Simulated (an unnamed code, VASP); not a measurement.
## One calculation of Al36H, two programs

Contents of INCAR:

```
  PREC = Accurate
  ENCUT = 520
  EDIFF = 1E-6
  ISMEAR = 0
  SIGMA = 0.1
  LREAL = Auto
  LASPH = True
  NELM = 80
  ALGO = Fast
  ISIF = 2
  LWAVE = False
  LCHARG = False
  LDIPOL = True
  IDIPOL = 3
  DIPOL = 0.5 0.5 0.378
  GGA = PE
  IVDW = 12
  NBANDS = 78
```

KPOINTS

```
Automatic mesh
0
Gamma
  6 6 1
```

The input POSCAR:

```
Al36H
1.0
    5.6288445221      0.0000000000      0.0000000000
   -2.8144222610      4.8747223501      0.0000000000
    0.0000000000      0.0000000000     35.8073562139
Al H
36 1
Direct
    0.1666666667      0.3333333333      0.1117088895
    0.1666666667      0.8333333333      0.1117088895
    0.6666666667      0.3333333333      0.1117088895
    0.6666666667      0.8333333333      0.1117088895
    0.0000000000      0.0000000000      0.1762280837
    0.0000000000      0.5000000000      0.1762280837
    0.5000000000      0.0000000000      0.1762280837
    0.5000000000      0.5000000000      0.1762280837
    0.3333333333      0.1666666667      0.2407472780
    0.3333333333      0.6666666667      0.2407472780
    0.8333333333      0.1666666667      0.2407472780
    0.8333333333      0.6666666667      0.2407472780
    0.0000000000      0.0000000000      0.3052664723
    0.0000000000      0.5000000000      0.3052664723
    0.5000000000      0.0000000000      0.3052664723
    0.5000000000      0.5000000000      0.3052664723
    0.1666666667      0.3333333333      0.3692823671
    0.1666666667      0.8333333333      0.3692823671
    0.6666666667      0.3333333333      0.3692823671
    0.6666666667      0.8333333333      0.3692823671
    0.0000000000      0.0000000000      0.4332765596
    0.0000000000      0.5000000000      0.4332765596
    0.5000000000      0.0000000000      0.4332765596
    0.5000000000      0.5000000000      0.4332765596
    0.3333333333      0.1666666667      0.4981718464
    0.3333333333      0.6666666667      0.4981718464
    0.8333333333      0.1666666667      0.4981718464
    0.8333333333      0.6666666667      0.4981718464
    0.0000000000      0.0000000000      0.5626837009
    0.0000000000      0.5000000000      0.5626837009
    0.5000000000      0.0000000000      0.5626837009
    0.5000000000      0.5000000000      0.5626837009
    0.1666666667      0.3333333333      0.6285679423
    0.1666666667      0.8333333333      0.6285679423
    0.6666666667      0.3333333333      0.6285679423
    0.6666666667      0.8333333333      0.6285679423
    0.1666666667      0.4166666667      0.6983859982
```

Input for the unnamed code:

```yaml
crystal:
  lattice:
    - [5.6288445221, 0.0, 0.0]
    - [-2.814422261, 4.8747223501, 0.0]
    - [0.0, 0.0, 35.8073562139]
  atoms:
    - { symbol: Al, position: [0.1666666667, 0.3333333333, 0.1117088895] }
    - { symbol: Al, position: [0.1666666667, 0.8333333333, 0.1117088895] }
    - { symbol: Al, position: [0.6666666667, 0.3333333333, 0.1117088895] }
    - { symbol: Al, position: [0.6666666667, 0.8333333333, 0.1117088895] }
    - { symbol: Al, position: [0.0, 0.0, 0.1762280837] }
    - { symbol: Al, position: [0.0, 0.5, 0.1762280837] }
    - { symbol: Al, position: [0.5, 0.0, 0.1762280837] }
    - { symbol: Al, position: [0.5, 0.5, 0.1762280837] }
    - { symbol: Al, position: [0.3333333333, 0.1666666667, 0.240747278] }
    - { symbol: Al, position: [0.3333333333, 0.6666666667, 0.240747278] }
    - { symbol: Al, position: [0.8333333333, 0.1666666667, 0.240747278] }
    - { symbol: Al, position: [0.8333333333, 0.6666666667, 0.240747278] }
    - { symbol: Al, position: [0.0, 0.0, 0.3052664723] }
    - { symbol: Al, position: [0.0, 0.5, 0.3052664723] }
    - { symbol: Al, position: [0.5, 0.0, 0.3052664723] }
    - { symbol: Al, position: [0.5, 0.5, 0.3052664723] }
    - { symbol: Al, position: [0.1666666667, 0.3333333333, 0.3692823671] }
    - { symbol: Al, position: [0.1666666667, 0.8333333333, 0.3692823671] }
    - { symbol: Al, position: [0.6666666667, 0.3333333333, 0.3692823671] }
    - { symbol: Al, position: [0.6666666667, 0.8333333333, 0.3692823671] }
    - { symbol: Al, position: [0.0, 0.0, 0.4332765596] }
    - { symbol: Al, position: [0.0, 0.5, 0.4332765596] }
    - { symbol: Al, position: [0.5, 0.0, 0.4332765596] }
    - { symbol: Al, position: [0.5, 0.5, 0.4332765596] }
    - { symbol: Al, position: [0.3333333333, 0.1666666667, 0.4981718464] }
    - { symbol: Al, position: [0.3333333333, 0.6666666667, 0.4981718464] }
    - { symbol: Al, position: [0.8333333333, 0.1666666667, 0.4981718464] }
    - { symbol: Al, position: [0.8333333333, 0.6666666667, 0.4981718464] }
    - { symbol: Al, position: [0.0, 0.0, 0.5626837009] }
    - { symbol: Al, position: [0.0, 0.5, 0.5626837009] }
    - { symbol: Al, position: [0.5, 0.0, 0.5626837009] }
    - { symbol: Al, position: [0.5, 0.5, 0.5626837009] }
    - { symbol: Al, position: [0.1666666667, 0.3333333333, 0.6285679423] }
    - { symbol: Al, position: [0.1666666667, 0.8333333333, 0.6285679423] }
    - { symbol: Al, position: [0.6666666667, 0.3333333333, 0.6285679423] }
    - { symbol: Al, position: [0.6666666667, 0.8333333333, 0.6285679423] }
    - { symbol: H, position: [0.1666666667, 0.4166666667, 0.6983859982] }
basis:
  ecutwfc: 420
kpoints:
  mp_grid: { grid: [6, 6, 1] }
hamiltonian:
  xc: pbe
  pseudopotentials: { kind: paw, paw: { folder: soft_1 } }
  dispersion: d3bj
scf:
  occupations: { method: gaussian, width: 0.1 }
output:
  forces: true
  eigenvalues: true
efield:
  axis: 3
  dipole_correction: true
  ramp_width: 0.04
```

Alike in both runs: task single point; functional PBE; dispersion D3(BJ); k mesh 6 × 6 × 1; occupations gaussian, width 0.1 eV; no spin polarisation.

|  | VASP | unnamed code |
| --- | --- | --- |
| version | VASP 6.6.1 | unnamed code |
| potentials or method | VASP PAW PBE potentials, release 64 (Al, H) | scalar-relativistic, plane waves, PAW |
| plane-wave cutoff (eV) | 520 | 420 |
| valence electrons in the cell | 109 | 109 |

|  | VASP | unnamed code | unnamed code less VASP |
| --- | --- | --- | --- |
| gap on the k mesh at the Fermi level (eV) | none | none | - |
| rms of the force components (eV/Å) | 0.210 | 0.210 | +0.0001 |

Atom by atom the forces differ by 0.001 eV/Å (rms over components). A gap of «none» marks a metal or a gap that the smearing closes.

Cost of the runs:

- unnamed code: 90 s of wall time on 2 threads of an Intel Xeon Platinum 8488C (Sapphire Rapids), started by `dft run input.yaml --threads 2 --pin off --max-ram 6144MiB --backend cpu --events-out ev --progress --plain --runs-dir out`.

Each run was timed once on a host shared with other jobs, which can slow it. A run may also have computed things that aren't shown. The unnamed code was a development build.
